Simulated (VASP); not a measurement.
Write the native input for VASP 6.6.1 that does the following.

| Quantity | Value |
| --- | --- |
| Task | molecular dynamics |
| Functional | PBE |
| Potentials or basis | VASP PAW PBE potentials, release 64 (Ga_d, S) |
| Cutoff | 350 eV |
| k mesh | 1 × 1 × 1 |
| Occupations | fermi-dirac, width 0.05 eV |
| Spin | no spin polarisation |
| Dipole correction | no |
| Further INCAR settings | PREC = Normal; ALGO = Normal; EDIFF = 1e-05; ISYM = 0; MAXMIX = 40; IBRION = 0; POTIM = 3.0; NSW = 40 |

The structure of Ga2S3 lies in POSCAR:

```
Ga2S3
1.0
    7.5105930000      0.1511900000     -0.1505050000
    0.1511900000      8.1925690000     -0.1083130000
   -0.1505050000     -0.1083130000      8.3283640000
Ga S
8 12
Direct
    0.7534517324      0.8053388613      0.6361827732
    0.4815809579      0.1196208690      0.7066432161
    0.5898560504      0.9863224877      0.1567599712
    0.0397624540      0.0548642662      0.3127154130
    0.8200355762      0.4809231561      0.0752261698
    0.2576452206      0.4232787545      0.2999772256
    0.9848384783      0.7200458073      0.3921024481
    0.9285789505      0.3574431720      0.6781480435
    0.7805754898      0.1161544188      0.7768039507
    0.2725925899      0.6751205938      0.3267550824
    0.2954050401      0.1683308517      0.1762748684
    0.8112716906      0.1658513264      0.0433099168
    0.2244591032      0.2194911743      0.5629801982
    0.9235249055      0.3836805104      0.3604042633
    0.4955511584      0.8570089707      0.8156962575
    0.6848572136      0.0650439886      0.4350697089
    0.7784734886      0.7628726796      0.1580873992
    0.5174512623      0.4847268769      0.8560836866
    0.0457117122      0.4797651933      0.8866423952
    0.6310682849      0.4992052715      0.6419479136
```

The input as run:

INCAR

```
SYSTEM = Ga2S3
ALGO     = Normal         ! electronic algorithm
EDIFF    = 1E-5           ! SCF threshold, eV
ENCUT    = 350            ! plane-wave cutoff, eV
GGA      = PE             ! functional
GGA_COMPAT= .FALSE.      
IBRION   = 0              ! ionic algorithm
ISIF     = 2              ! what is computed and relaxed
ISMEAR   = -1             ! smearing method
ISYM     = 0            
LANGEVIN_GAMMA= 15 15        
LASPH    = .TRUE.         ! aspherical terms in the spheres
LCHARG   = .FALSE.        ! write CHGCAR
LREAL    = .FALSE.        ! projectors in reciprocal space
LWAVE    = .FALSE.        ! write WAVECAR
MAXMIX   = 40           
MDALGO   = 3            
NELM     = 120            ! most SCF steps
NELMIN   = 4            
NSW      = 40             ! ionic steps
POTIM    = 3.0            ! step
PREC     = Normal         ! precision mode
RANDOM_SEED= 58576 0 0    
SIGMA    = 0.05           ! smearing width, eV
TEBEG    = 300.0        
TEEND    = 300.0
```

KPOINTS

```
k-points
0
G
  1 1 1
  0 0 0
```

Potentials or basis: VASP PAW PBE potentials, release 64 (Ga_d, S).

Run with:

```bash
$ cat potpaw_PBE.64/Ga_d/POTCAR potpaw_PBE.64/S/POTCAR > POTCAR
$ mpirun -np 1 vasp_gam > vasp.out
```

Wall time 15 min on 1 thread of Oxide Virtual Turin-like Processor (shared host), peak memory 0.22 GiB.
